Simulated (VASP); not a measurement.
# BeH2 (Pn-3m) in VASP: single point with PBE

Aim: the single point of BeH2 with PBE.

Everything below comes from runs of VASP 6.6.1. Logs are shortened: lines on timing, memory, paths and dates and some standing lists are left out, and cuts for length are marked.

## (1) The cell of the first run

The structure is cubic, space group Pn-3m (No. 224). Conventional cell: a = 3.418 Å, b = 3.418 Å, c = 3.418 Å, α = 90.00°, β = 90.00°, γ = 90.00°. Within 2.0 Å of Be (site symmetry -43m) lie 4 H at 1.48 Å. Within 2.0 Å of H (site symmetry -3m) lie 2 Be at 1.48 Å.

## (2) Single point, PBE

INCAR reads:

```
PREC = Accurate
ENCUT = 600
EDIFF = 1E-6
ISMEAR = 0
SIGMA = 0.15
LREAL = F
LASPH = T
NELM = 120
ALGO = Normal
ISIF = 2
LWAVE = F
LCHARG = F
GGA = PE
NBANDS = 13
GGA_COMPAT = F
```

KPOINTS reads:

```
regular mesh
0
Gamma
  3 3 3
```

POSCAR reads:

```
BeH2
1.0
    3.4176752290      0.0000000000      0.0000000000
    0.0000000000      3.4176752290      0.0000000000
    0.0000000000      0.0000000000      3.4176752290
Be H
2 4
Direct
    0.0000000000      0.0000000000      0.0000000000
    0.5000000000      0.5000000000      0.5000000000
    0.7500000000      0.7500000000      0.7500000000
    0.2500000000      0.2500000000      0.7500000000
    0.2500000000      0.7500000000      0.2500000000
    0.7500000000      0.2500000000      0.2500000000
```

Potentials or basis: VASP PAW PBE potentials, release 64 (Be, H).

On the command line:

```bash
$ cat potpaw_PBE.64/Be/POTCAR potpaw_PBE.64/H/POTCAR > POTCAR
$ mpirun -np 1 vasp_std > vasp.out
```

OUTCAR:

```text
PREC = Accurate
   ENCUT = 600
   EDIFF = 1E-6
   ISMEAR = 0
   LREAL = F
   LASPH = T
   NELM = 120
   ISIF = 2
   GGA = PE

 ion  position               nearest neighbor table
   1  0.000  0.000  0.000-   3 1.48   4 1.48   5 1.48   6 1.48
   2  0.500  0.500  0.500-   3 1.48   4 1.48   5 1.48   6 1.48
   3  0.750  0.750  0.750-   1 1.48   2 1.48
   4  0.250  0.250  0.750-   1 1.48   2 1.48
   5  0.250  0.750  0.250-   1 1.48   2 1.48
   6  0.750  0.250  0.250-   1 1.48   2 1.48

  LATTYP: Found a simple cubic cell.
 ALAT       =     3.4176752290

  Lattice vectors:

 A1 = (   3.4176752290,   0.0000000000,   0.0000000000)
 A2 = (   0.0000000000,   3.4176752290,   0.0000000000)
 A3 = (   0.0000000000,   0.0000000000,   3.4176752290)

Analysis of symmetry for initial positions (statically):
=====================================================================
 Subroutine PRICEL returns:
 Original cell was already a primitive cell.

 Routine SETGRP: Setting up the symmetry group for a
 simple cubic supercell.

 Subroutine GETGRP returns: Found 48 space group operations
 (whereof 24 operations were pure point group operations)
 out of a pool of 48 trial point group operations.

The static configuration has the point symmetry T_d .
 The point group associated with its full space group is O_h .

Analysis of symmetry for dynamics (positions and initial velocities):
=====================================================================
 Subroutine PRICEL returns:
 Original cell was already a primitive cell.

 Routine SETGRP: Setting up the symmetry group for a
 simple cubic supercell.

 Subroutine GETGRP returns: Found 48 space group operations
 (whereof 24 operations were pure point group operations)
 out of a pool of 48 trial point group operations.

The dynamic configuration has the point symmetry T_d .
 The point group associated with its full space group is O_h .

 Subroutine INISYM returns: Found 48 space group operations
 (whereof 24 operations are pure point group operations),
 and found     1 'primitive' translations

----------------------------------------------------------------------------------------

                                     Primitive cell

  volume of cell :      39.9202

  direct lattice vectors                    reciprocal lattice vectors
     3.417675229  0.000000000  0.000000000     0.292596556  0.000000000  0.000000000
     0.000000000  3.417675229  0.000000000     0.000000000  0.292596556  0.000000000
     0.000000000  0.000000000  3.417675229     0.000000000  0.000000000  0.292596556

[... 87 lines left out ...]
   IALGO  =     38    algorithm
   IMIX   =      4    mixing-type and parameters
     AMIX     =   0.40;   BMIX     =  1.00
     AMIX_MAG =   1.60;   BMIX_MAG =  1.00
  volume/ion in A,a.u.               =       6.65        44.90
  Fermi-wavevector in a.u.,A,eV,Ry     =   0.958019  1.810393 12.487428  0.917800
  Thomas-Fermi vector in A             =   2.087089
   LORBIT       =      0    0 simple, 1 ext, 2 COOP (PROOUT), +10 PAW based schemes
   GGA     = PE    functional components
   LHFCALC =     F    Hartree Fock is set to
   AEXX    =    0.0000 exact exchange contribution
   IVDW    =     0    specifies the selected vdW correction
   LEPSILON=     F    determine dielectric tensor
   LRPA    =     F    only Hartree local field effects (RPA)
 non-spin polarized calculation
 Gauss-broadening in eV      SIGMA  =   0.15
  energy-cutoff  :      600.00
  volume of cell :       39.92
 maximum number of plane-waves:      1357
 NGX is ok and might be reduce to    28
   NGX = 13   NGY = 13   NGZ = 13

 number of electron       7.9999999 magnetization

 Free energy of the ion-electron system (eV)
  ---------------------------------------------------
  ext. energy  EPLUGINS =         0.00000000
  ---------------------------------------------------
  free energy    TOTEN  =       -19.95666837 eV

  energy without entropy =      -19.95666837  energy(sigma->0) =      -19.95666837

 E-fermi :   0.3246     XC(G=0):  -9.0060

 val. band max:       -0.3521746084   @ k =   0.3333   0.0000   0.0000
 cond. band min:       4.1550845709   @ k =   0.3333   0.3333   0.3333
 fundamental gap:      4.5072591794
 Fermi energy:         0.3245603130

 k-point     1 :       0.0000    0.0000    0.0000
  band No.  band energies     occupation
      1      -8.3147      2.00000
      2      -0.9124      2.00000
      3      -0.9124      2.00000
      4      -0.9124      2.00000
      5       6.3993      0.00000
      6       8.1090      0.00000
      7       8.1090      0.00000
      8      10.4431      0.00000
      9      10.4431      0.00000
     10      10.4431      0.00000
     11      14.0458      0.00000
     12      14.0458      0.00000
     13      14.0458      0.00000
[... 34 lines left out ...]
  band No.  band energies     occupation
      1      -4.9605      2.00000
      2      -2.4003      2.00000
      3      -2.4003      2.00000
      4      -1.9838      2.00000
      5       4.1551      0.00000
      6       4.3249      0.00000
      7       4.3249      0.00000
      8       6.7717      0.00000
      9      14.0873      0.00000
     10      15.7551      0.00000
     11      15.7551      0.00000
     12      17.9287      0.00000
     13      17.9287      0.00000

------------------------ aborting loop because EDIFF is reached ----------------------------------------

  FORCE on cell =-STRESS in cart. coord.  units (eV):
  Direction    XX          YY          ZZ          XY          YZ          ZX
  --------------------------------------------------------------------------------------
  -------------------------------------------------------------------------------------
  Total        0.0843528      0.0843528      0.0843528      0.0000000      0.0000000     -0.0000000
  in kB        3.3854607      3.3854607      3.3854607      0.0000000      0.0000000     -0.0000000
  external PRESSURE =       3.3854607 kB  Pullay stress =       0.0000000 kB

 VOLUME and BASIS-vectors are now :
 -----------------------------------------------------------------------------
  energy-cutoff  :      600.00
  volume of cell :       39.92
      direct lattice vectors                 reciprocal lattice vectors
     3.417675229  0.000000000  0.000000000     0.292596556  0.000000000  0.000000000
     0.000000000  3.417675229  0.000000000     0.000000000  0.292596556  0.000000000
     0.000000000  0.000000000  3.417675229     0.000000000  0.000000000  0.292596556

 POSITION                                       TOTAL-FORCE (eV/Angst)
 -----------------------------------------------------------------------------------
      0.00000      0.00000      0.00000         0.000000      0.000000      0.000000
      1.70884      1.70884      1.70884         0.000000     -0.000000     -0.000000
      2.56326      2.56326      2.56326         0.000000     -0.000000      0.000000
      0.85442      0.85442      2.56326         0.000000     -0.000000     -0.000000
      0.85442      2.56326      0.85442        -0.000000      0.000000      0.000000
      2.56326      0.85442      0.85442        -0.000000      0.000000     -0.000000
 -----------------------------------------------------------------------------------
    total drift:                                0.000000      0.000000     -0.000000

  FREE ENERGIE OF THE ION-ELECTRON SYSTEM (eV)
  ---------------------------------------------------
  free  energy   TOTEN  =       -19.9566683726 eV

  energy  without entropy=      -19.9566683725  energy(sigma->0) =      -19.95666837
```

OSZICAR:

```text
N       E                     dE             d eps       ncg     rms          rms(c)
DAV:   1     0.771504645052E+00    0.77150E+00   -0.35773E+03   104   0.569E+02
DAV:   2    -0.197937857799E+02   -0.20565E+02   -0.18017E+02   129   0.996E+01
DAV:   3    -0.207363359637E+02   -0.94255E+00   -0.94025E+00   119   0.172E+01
DAV:   4    -0.207388957661E+02   -0.25598E-02   -0.25593E-02   134   0.102E+00
DAV:   5    -0.207389012167E+02   -0.54506E-05   -0.54505E-05   114   0.501E-02    0.629E+00
DAV:   6    -0.201704686243E+02    0.56843E+00   -0.21588E-01   114   0.226E+00    0.346E+00
DAV:   7    -0.199527488981E+02    0.21772E+00   -0.40252E-01   109   0.331E+00    0.414E-01
DAV:   8    -0.199570291460E+02   -0.42802E-02   -0.13609E-02   114   0.783E-01    0.143E-01
DAV:   9    -0.199566517334E+02    0.37741E-03   -0.49388E-04   119   0.130E-01    0.135E-02
DAV:  10    -0.199566730711E+02   -0.21338E-04   -0.83571E-05   124   0.519E-02    0.150E-02
DAV:  11    -0.199566685757E+02    0.44955E-05   -0.10822E-05   114   0.155E-02    0.339E-03
DAV:  12    -0.199566683726E+02    0.20308E-06   -0.44336E-07    67   0.384E-03
   1 F= -.19956668E+02 E0= -.19956668E+02  d E =-.544007E-10
```

It took 7.4 s on 1 thread of Intel Xeon 8259CL, shared host; peak memory 0.14 GiB.

Results:

* Free energy: -19.9567 eV
* Pressure: 0.3 GPa
* Band gap on the k mesh: 4.51 eV, indirect (least direct gap 6.14 eV)

Caveat: the k points lie up to 0.61 Å⁻¹ apart.
